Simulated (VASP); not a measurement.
# TiB2N3 (R-3m) in VASP: further runs

TiB2N3 is run at these levels: PBE; tasks: single point, relaxation of cell and atoms.

Everything below comes from runs of VASP 6.6.1. Logs are shortened: lines on timing, memory, paths and dates and some standing lists are left out, and cuts for length are marked.

## 1. The cell of the first run

Symmetry: R-3m, No. 166, trigonal system. The conventional cell has a = 4.323 Å, b = 4.323 Å, c = 10.538 Å, α = 90.00°, β = 90.00°, γ = 120.00°. Within 2.9 Å of Ti (site symmetry -3m) lie 6 N at 2.15 Å and 6 B at 2.55 Å. B (site symmetry 3m) has 4 B at 2.47 to 2.71 Å and 9 N at 2.49 to 2.60 Å and 3 Ti at 2.55 Å within 3.3 Å. Within 2.9 Å of N (site symmetry 2/m) lie 2 Ti at 2.15 Å and 4 N at 2.16 Å and 6 B at 2.49 to 2.60 Å.

The cell was generated, and may not be a known phase.

## 2. Single point, PBE, collinear spin

Contents of INCAR:

```
SYSTEM = TiB2N3
PREC = Accurate
ENCUT = 520
EDIFF = 1E-7
ISMEAR = 0
SIGMA = 0.1
LREAL = .FALSE.
LASPH = .TRUE.
NELM = 150
ALGO = Normal
ISIF = 2
LWAVE = .FALSE.
LCHARG = .FALSE.
ISPIN = 2
MAGMOM = 1 0 0 0 0 0
LORBIT = 11
LMAXMIX = 4
GGA = PE
NBANDS = 30
```

Contents of KPOINTS:

```
Automatic mesh
0
G
  6 6 6
  0 0 0
```

Contents of POSCAR:

```
TiB2N3
1.0
    2.1616433300      1.2480253600      3.5126275500
   -2.1616433300      1.2480253600      3.5126275500
    0.0000000000     -2.4960507100      3.5126275500
Ti B N
1 2 3
Direct
    0.0000000000      0.0000000000      0.0000000000
    0.6170832500      0.6170832500      0.6170832500
    0.3829167500      0.3829167500      0.3829167500
    0.5000000000      0.0000000000      0.0000000000
    0.0000000000      0.5000000000      0.0000000000
    0.0000000000      0.0000000000      0.5000000000
```

Potentials or basis: VASP PAW PBE potentials, release 64 (Ti_sv, B, N).

Run with:

```console
$ cat potpaw_PBE.64/Ti_sv/POTCAR potpaw_PBE.64/B/POTCAR potpaw_PBE.64/N/POTCAR > POTCAR
$ mpirun -np 1 vasp_std > vasp.out
```

OUTCAR:

```text
SYSTEM = TiB2N3
   PREC = Accurate
   ENCUT = 520
   EDIFF = 1E-7
   ISMEAR = 0
   LREAL = .FALSE.
   LASPH = .TRUE.
   NELM = 150
   ISIF = 2
   ISPIN = 2
   LORBIT = 11
   GGA = PE

 ion  position               nearest neighbor table
   1  0.000  0.000  0.000-   6 2.15   6 2.15   4 2.15   5 2.15   5 2.15   4 2.15
   2  0.617  0.617  0.617-
   3  0.383  0.383  0.383-
   4  0.500  0.000  0.000-   1 2.15   1 2.15
   5  0.000  0.500  0.000-   1 2.15   1 2.15
   6  0.000  0.000  0.500-   1 2.15   1 2.15

  LATTYP: Found a trigonal (rhomboedric) cell.
 ALAT       =     4.3091555426
 COS(alpha) =     0.4967152990

  Lattice vectors:

 A1 = (   2.1616433300,   1.2480253600,   3.5126275500)
 A2 = (  -2.1616433300,   1.2480253600,   3.5126275500)
 A3 = (   0.0000000000,  -2.4960507100,   3.5126275500)

Analysis of symmetry for initial positions (statically):
=====================================================================
 Subroutine PRICEL returns:
 Original cell was already a primitive cell.

 Routine SETGRP: Setting up the symmetry group for a
 trigonal (rhombohedral) supercell.

 Subroutine GETGRP returns: Found 12 space group operations
 (whereof 12 operations were pure point group operations)
 out of a pool of 12 trial point group operations.

The static configuration has the point symmetry D_3d.

Analysis of symmetry for dynamics (positions and initial velocities):
=====================================================================
 Subroutine PRICEL returns:
 Original cell was already a primitive cell.

 Routine SETGRP: Setting up the symmetry group for a
 trigonal (rhombohedral) supercell.

 Subroutine GETGRP returns: Found 12 space group operations
 (whereof 12 operations were pure point group operations)
 out of a pool of 12 trial point group operations.

The dynamic configuration has the point symmetry D_3d.

Analysis of structural, dynamic, and magnetic symmetry:
=====================================================================
 Subroutine PRICEL returns:
 Original cell was already a primitive cell.

 Routine SETGRP: Setting up the symmetry group for a
 trigonal (rhombohedral) supercell.

 Subroutine GETGRP returns: Found 12 space group operations
 (whereof 12 operations were pure point group operations)
 out of a pool of 12 trial point group operations.

The overall configuration has the point symmetry D_3d.

 Subroutine INISYM returns: Found 12 space group operations
 (whereof 12 operations are pure point group operations),
 and found     1 'primitive' translations

----------------------------------------------------------------------------------------

                                     Primitive cell

  volume of cell :      56.8579

  direct lattice vectors                    reciprocal lattice vectors
     2.161643330  1.248025360  3.512627550     0.231305504  0.133544295  0.094895724
    -2.161643330  1.248025360  3.512627550    -0.231305504  0.133544295  0.094895724
     0.000000000 -2.496050710  3.512627550     0.000000000 -0.267088590  0.094895724

  length of vectors
     4.309155543  4.309155543  4.309155538     0.283445786  0.283445786  0.283445786

  position of ions in fractional coordinates (direct lattice)
     0.000000000  0.000000000  0.000000000
     0.617083250  0.617083250  0.617083250
     0.382916750  0.382916750  0.382916750
     0.500000000  1.000000000  0.000000000
     1.000000000  0.500000000  0.000000000
     1.000000000  1.000000000  0.500000000

  ion indices of the primitive-cell ions
   primitive index   ion index
                 1           1
                 2           2
                 3           3
                 4           4
                 5           5
                 6           6

----------------------------------------------------------------------------------------

 KPOINTS: Automatic mesh

Automatic generation of k-mesh.
 Grid dimensions read from file:
 generate k-points for:    6    6    6

 Generating k-lattice:

  Cartesian coordinates                     Fractional coordinates (reciprocal lattice)
     0.038550917  0.022257383  0.015815954     0.166666667 -0.000000000 -0.000000000
    -0.038550917  0.022257383  0.015815954    -0.000000000  0.166666667 -0.000000000
     0.000000000 -0.044514765  0.015815954     0.000000000  0.000000000  0.166666667

  Length of vectors
     0.047240964  0.047240964  0.047240964

  Shift w.r.t. Gamma in fractional coordinates (k-lattice)
     0.000000000  0.000000000  0.000000000

 Subroutine IBZKPT returns following result:
 ===========================================

 Found     32 irreducible k-points:

 Following reciprocal coordinates:
            Coordinates               Weight
  0.000000  0.000000  0.000000      1.000000
  0.166667  0.000000  0.000000      6.000000
  0.333333  0.000000  0.000000      6.000000
  0.500000  0.000000  0.000000      3.000000
  0.166667  0.166667  0.000000      6.000000
  0.333333  0.166667  0.000000     12.000000
[... 16 lines left out ...]
  0.500000  0.500000  0.166667      6.000000
 -0.333333  0.500000  0.166667     12.000000
 [... further k-points ...]
   k-points           NKPTS =     32   k-points in BZ     NKDIM =     32   number of bands    NBANDS=     30
   number of dos      NEDOS =    301   number of ions     NIONS =      6
   total plane-waves  NPLWV =  32768
   dimension x,y,z NGX =    32 NGY =   32 NGZ =   32
   dimension x,y,z NGXF=    64 NGYF=   64 NGZF=   64
   ions per type =               1   2   3
   NGX,Y,Z   is equivalent  to a cutoff of  12.35, 12.35, 12.35 a.u.
   NGXF,Y,Z  is equivalent  to a cutoff of  24.69, 24.69, 24.69 a.u.
 SYSTEM =  TiB2N3
   PREC   = accura    normal or accurate (medium, high low for compatibility)
   ISTART =      0    job   : 0-new  1-cont  2-samecut
   ICHARG =      2    charge: 1-file 2-atom 10-const
   ISPIN  =      2    spin polarized calculation?
   LNONCOLLINEAR =      F non collinear calculations
   LSORBIT =      F    spin-orbit coupling
   LASPH  =      T    aspherical Exc in radial PAW
   ENCUT  =  520.0 eV  38.22 Ry    6.18 a.u.   8.01  8.01  8.01*2*pi/ulx,y,z
   NELM   =    150;   NELMIN=  2; NELMDL= -5     # of ELM steps
   EDIFF  = 0.1E-06   stopping-criterion for ELM
   LREAL  =      F    real-space projection
   EDIFFG = 0.1E-05   stopping-criterion for IOM
   NSW    =      0    number of steps for IOM
   IBRION =     -1    ionic relax: 0-MD 1-quasi-New 2-CG
   NFREE  =      0    steps in history (QN), initial steepest desc. (CG)
   ISIF   =      2    stress and relaxation
   ISYM   =      2    0-nonsym 1-usesym 2-fastsym
   POTIM  = 0.5000    time-step for ionic-motion
   TEBEG  =    0.0;   TEEND  =   0.0 temperature during run
   PSTRESS=    0.0 pullay stress
   NELECT =      33.0000    total number of electrons
   NUPDOWN=      -1.0000    fix difference up-down
   EMIN   =  10.00;   EMAX   =-10.00  energy-range for DOS
   EFERMI =   0.00;   METHOD = LEGACY
   ISMEAR =     0;   SIGMA  =   0.10  broadening in eV -4-tet -1-fermi 0-gaus
   EFERMI_NEDOS =   21; number of points for ismear=-14 and -15
   IALGO  =     38    algorithm
   IMIX   =      4    mixing-type and parameters
     AMIX     =   0.40;   BMIX     =  1.00
     AMIX_MAG =   1.60;   BMIX_MAG =  1.00
  volume/ion in A,a.u.               =       9.48        63.95
  Fermi-wavevector in a.u.,A,eV,Ry     =   1.365576  2.580564 25.372115  1.864798
  Thomas-Fermi vector in A             =   2.491792
   LORBIT       =     11    0 simple, 1 ext, 2 COOP (PROOUT), +10 PAW based schemes
   GGA     = PE    functional components
   LHFCALC =     F    Hartree Fock is set to
   AEXX    =    0.0000 exact exchange contribution
   IVDW    =     0    specifies the selected vdW correction
   LEPSILON=     F    determine dielectric tensor
   LRPA    =     F    only Hartree local field effects (RPA)
 spin polarized calculation
 Gauss-broadening in eV      SIGMA  =   0.10
  energy-cutoff  :      520.00
  volume of cell :       56.86
 maximum number of plane-waves:      1546
   NGX = 17   NGY = 17   NGZ = 17

 number of electron      32.9999991 magnetization      -0.0000085

 number of electron      32.9999991 magnetization       0.0000160

 Free energy of the ion-electron system (eV)
  ---------------------------------------------------
  ext. energy  EPLUGINS =         0.00000000
  ---------------------------------------------------
  free energy    TOTEN  =       -34.76850778 eV

  energy without entropy =      -34.75543228  energy(sigma->0) =      -34.76197003

 E-fermi :   6.3373     XC(G=0): -11.8862

 val. band max:        6.3342400744   @ k =  -0.1667   0.5000   0.1667
 cond. band min:       6.3546749225   @ k =   0.3333   0.1667   0.0000
 fundamental gap:      0.0204348480
 Fermi energy:         6.3373352557

 spin component 1

 k-point     1 :       0.0000    0.0000    0.0000
  band No.  band energies     occupation
      1     -50.7721      1.00000
      2     -27.0601      1.00000
      3     -27.0312      1.00000
      4     -27.0312      1.00000
      5     -11.0111      1.00000
      6      -5.9355      1.00000
[... 20 lines left out ...]
     27      11.5323      0.00000
     28      11.5323      0.00000

 k-point     2 :       0.1667    0.0000    0.0000
  band No.  band energies     occupation
      1     -50.7719      1.00000
      2     -27.0627      1.00000
      3     -27.0350      1.00000
      4     -27.0317      1.00000
      5     -10.7847      1.00000
      6      -6.4330      1.00000
[... 674 lines left out ...]
 k-point    24 :      -0.3333    0.5000    0.1667
  band No.  band energies     occupation
      1     -50.7711      1.00000
      2     -27.0821      1.00000
      3     -27.0418      1.00000
      4     -27.0405      1.00000
      5      -9.1376      1.00000
      6      -8.2522      1.00000
[... 20 lines left out ...]
     27      11.6999      0.00000
     28      11.8913      0.00000

 [... further k-points ...]

 spin component 2

 k-point     1 :       0.0000    0.0000    0.0000
  band No.  band energies     occupation
      1     -50.7721      1.00000
      2     -27.0601      1.00000
      3     -27.0312      1.00000
      4     -27.0312      1.00000
      5     -11.0111      1.00000
      6      -5.9355      1.00000
[... 20 lines left out ...]
     27      11.5323      0.00000
     28      11.5323      0.00000

 k-point     2 :       0.1667    0.0000    0.0000
  band No.  band energies     occupation
      1     -50.7719      1.00000
      2     -27.0627      1.00000
      3     -27.0350      1.00000
      4     -27.0317      1.00000
      5     -10.7847      1.00000
      6      -6.4330      1.00000
[... 674 lines left out ...]
 k-point    24 :      -0.3333    0.5000    0.1667
  band No.  band energies     occupation
      1     -50.7711      1.00000
      2     -27.0821      1.00000
      3     -27.0418      1.00000
      4     -27.0405      1.00000
      5      -9.1376      1.00000
      6      -8.2522      1.00000
[... 20 lines left out ...]
     27      11.6999      0.00000
     28      11.8913      0.00000

 [... further k-points ...]

 [bands above 28 left out]

------------------------ aborting loop because EDIFF is reached ----------------------------------------

  FORCE on cell =-STRESS in cart. coord.  units (eV):
  Direction    XX          YY          ZZ          XY          YZ          ZX
  --------------------------------------------------------------------------------------
  -------------------------------------------------------------------------------------
  Total       -1.7975924     -1.7975924     -8.3393797      0.0000000     -0.0000000      0.0000000
  in kB      -50.6536798    -50.6536796   -234.9922443      0.0000000     -0.0000002      0.0000000
  external PRESSURE =    -112.0998679 kB  Pullay stress =       0.0000000 kB

 VOLUME and BASIS-vectors are now :
 -----------------------------------------------------------------------------
  energy-cutoff  :      520.00
  volume of cell :       56.86
      direct lattice vectors                 reciprocal lattice vectors
     2.161643330  1.248025360  3.512627550     0.231305504  0.133544295  0.094895724
    -2.161643330  1.248025360  3.512627550    -0.231305504  0.133544295  0.094895724
     0.000000000 -2.496050710  3.512627550     0.000000000 -0.267088590  0.094895724

 POSITION                                       TOTAL-FORCE (eV/Angst)
 -----------------------------------------------------------------------------------
      0.00000      0.00000      0.00000        -0.000000     -0.000000     -0.000000
      0.00000      0.00000      6.50275        -0.000000     -0.000000     -0.428880
      0.00000      0.00000      4.03513        -0.000000      0.000000      0.428880
      1.08082      0.62401      1.75631        -0.000000     -0.000000     -0.000000
     -1.08082      0.62401      1.75631        -0.000000     -0.000000     -0.000000
      0.00000     -1.24803      1.75631         0.000000     -0.000000     -0.000000
 -----------------------------------------------------------------------------------
    total drift:                                0.000000      0.000000     -0.000000

  FREE ENERGIE OF THE ION-ELECTRON SYSTEM (eV)
  ---------------------------------------------------
  free  energy   TOTEN  =       -34.7685077781 eV

  energy  without entropy=      -34.7554322801  energy(sigma->0) =      -34.76197003

 total charge

# of ion       s       p       d       tot
------------------------------------------
    1        2.177   6.196   1.895  10.267
    2        0.840   0.559   0.000   1.399
    3        0.840   0.559   0.000   1.399
    4        1.370   2.072   0.000   3.443
    5        1.370   2.072   0.000   3.443
    6        1.370   2.072   0.000   3.443
--------------------------------------------------
tot          7.968  13.531   1.895  23.393

 magnetization (x)

# of ion       s       p       d       tot
------------------------------------------
    1       -0.000  -0.000   0.000   0.000
    2        0.000   0.000   0.000   0.000
    3        0.000   0.000   0.000   0.000
    4        0.000   0.000   0.000   0.000
    5        0.000   0.000   0.000   0.000
    6        0.000   0.000   0.000   0.000
--------------------------------------------------
tot         -0.000   0.000   0.000   0.000
```

It took 3 min on 1 thread of Intel Xeon 8259CL, shared host; peak memory 0.25 GiB.

Results:

```
Free energy                                           : -34.7685 eV
Pressure                                              : -11.2 GPa
Largest force                                         : 0.429 eV/Å
Net moment                                            : 0.00 μB per cell
Valence electrons inside the program's atomic spheres : Ti 10.27; B 1.40; N 3.44
```

Forces in eV/Å, atoms in the order of the input:
```
Ti   0.000  0.000  0.000
B    0.000  0.000 -0.429
B    0.000  0.000  0.429
N    0.000  0.000  0.000
N    0.000  0.000  0.000
N    0.000  0.000  0.000
```

Stress tensor (GPa, compression positive):
```
 -5.07   0.00   0.00
  0.00  -5.07   0.00
  0.00   0.00 -23.50
```

Caveat: the stress differs along the axes, from -23 to -5 GPa.

## 3. Single point, PBE, collinear spin

This run uses another cell than the first one, of 11.51 Å³/atom.

Contents of INCAR:

```
PREC = Accurate
ENCUT = 520
EDIFF = 1E-6
ISMEAR = 0
SIGMA = 0.1
LREAL = False
LASPH = True
NELM = 150
ALGO = Normal
ISIF = 2
LWAVE = False
LCHARG = True
ISPIN = 2
MAGMOM = 1 0 0 0 0 0
LORBIT = 11
LMAXMIX = 4
GGA = PE
LELF = True
LVHAR = True
NBANDS = 30
```

Contents of KPOINTS:

```
Automatic mesh
0
Gamma
  6 6 6
```

Contents of POSCAR:

```
TiB2N3
1.0
    2.4434272735      1.4107133957      3.3394457103
   -2.4434272735      1.4107133957      3.3394457103
    0.0000000000     -2.8214267867      3.3394457123
Ti B N
1 2 3
Direct
    0.0000000000      0.0000000000      0.0000000000
    0.7966641239      0.7966641239      0.7966641239
    0.2033358761      0.2033358761      0.2033358761
    0.5000000000      0.0000000000      0.0000000000
    0.0000000000      0.5000000000      0.0000000000
    0.0000000000      0.0000000000      0.5000000000
```

Potentials or basis: VASP PAW PBE potentials, release 64 (Ti_sv, B, N).

Run with:

```console
$ cat potpaw_PBE.64/Ti_sv/POTCAR potpaw_PBE.64/B/POTCAR potpaw_PBE.64/N/POTCAR > POTCAR
$ mpirun -np 1 vasp_std > vasp.out
```

It took 4.5 min on 1 thread of Intel Xeon 8259CL, shared host; peak memory 0.3 GiB.

It converged, with:

* Free energy: -47.7600 eV
* Pressure: 0.2 GPa
* Largest force: 0.022 eV/Å
* Net moment: 0.00 μB per cell
* Valence electrons inside the program's atomic spheres: Ti 10.28; B 2.10; N 3.87

Forces on the atoms (eV/Å):
```
Ti   0.000  0.000  0.000
B    0.000  0.000 -0.022
B    0.000  0.000  0.022
N    0.000  0.000  0.000
N    0.000  0.000  0.000
N    0.000  0.000  0.000
```

Stress tensor (GPa, compression positive):
```
0.17 0.00 0.00
0.00 0.17 0.00
0.00 0.00 0.36
```

Levels at points of the mesh, in eV from the Fermi level:
Spin up:
| k point | band 12 | band 13 | band 14 | band 15 | band 16 | band 17 | band 18 | band 19 | band 20 | band 21 |
| --- | --- | --- | --- | --- | --- | --- | --- | --- | --- | --- |
| (0.00, 0.00, 0.00) | -3.16 | -3.16 | -2.90 | -1.20 | -1.20 | 0.25 | 0.25 | 0.69 | 1.68 | 1.68 |
| (0.50, 0.00, 0.00) | -5.17 | -3.10 | -2.86 | -2.79 | -1.23 | -0.25 | 0.61 | 1.43 | 1.72 | 2.58 |
| (0.50, 0.50, 0.00) | -4.52 | -4.25 | -3.71 | -2.37 | -0.66 | 0.38 | 1.36 | 1.58 | 2.00 | 2.72 |
| (0.50, 0.50, 0.50) | -4.33 | -4.33 | -2.10 | -2.10 | 0.78 | 0.81 | 1.09 | 1.70 | 1.70 | 4.95 |
Spin down:
```
           k point  band 12  band 13  band 14  band 15  band 16  band 17  band 18  band 19  band 20  band 21
(0.00, 0.00, 0.00)    -3.16    -3.16    -2.90    -1.20    -1.20     0.25     0.25     0.69     1.68     1.68
(0.50, 0.00, 0.00)    -5.17    -3.10    -2.86    -2.79    -1.23    -0.25     0.61     1.43     1.72     2.58
(0.50, 0.50, 0.00)    -4.52    -4.25    -3.71    -2.37    -0.66     0.38     1.36     1.58     2.00     2.72
(0.50, 0.50, 0.50)    -4.33    -4.33    -2.10    -2.10     0.78     0.81     1.09     1.70     1.70     4.95
```

(Part 1 of 2 ends here.)
